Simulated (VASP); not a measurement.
A run of VASP 6.6.1:

The input INCAR:

```
SYSTEM = KAl
PREC     = Accurate       ! precision mode
ENCUT    = 500            ! plane-wave cutoff, eV
EDIFF    = 1E-6           ! SCF threshold, eV
ISMEAR   = 0              ! smearing method
SIGMA    = 0.1            ! smearing width, eV
LREAL    = .FALSE.        ! projectors in reciprocal space
LASPH    = .TRUE.         ! aspherical terms in the spheres
NELM     = 120            ! most SCF steps
ALGO     = Normal         ! electronic algorithm
ISIF     = 2              ! what is computed and relaxed
LWAVE    = .FALSE.        ! write WAVECAR
LCHARG   = .TRUE.         ! write CHGCAR
GGA      = PE             ! functional
LELF     = .TRUE.         ! ELF
LVHAR    = .TRUE.       
NBANDS   = 13             ! bands
GGA_COMPAT= .FALSE.
```

KPOINTS

```
Automatic mesh
0
G
  4 4 4
  0 0 0
```

Contents of POSCAR:

```
KAl
1.0
    3.7693818600      0.0000000000      0.0000000000
    0.0000000000      3.7693818600      0.0000000000
    0.0000000000      0.0000000000      3.7693818600
K Al
1 1
Direct
    0.5000000000      0.5000000000      0.5000000000
    0.0000000000      0.0000000000      0.0000000000
```

Potentials or basis: VASP PAW PBE potentials, release 64 (K_sv, Al).

Launch:

```console
$ cat potpaw_PBE.64/K_sv/POTCAR potpaw_PBE.64/Al/POTCAR > POTCAR
$ mpirun -np 1 vasp_std > vasp.out
```

Hardware: 1 thread of Intel Xeon 8481C, on a shared host.

Problem. Estimate the wall time of this run.

Solution. It took 8.7 s on 1 thread of Intel Xeon 8481C, with other jobs on the host, peak memory 0.15 GiB. Counts: scf iterations 11, k points 10.
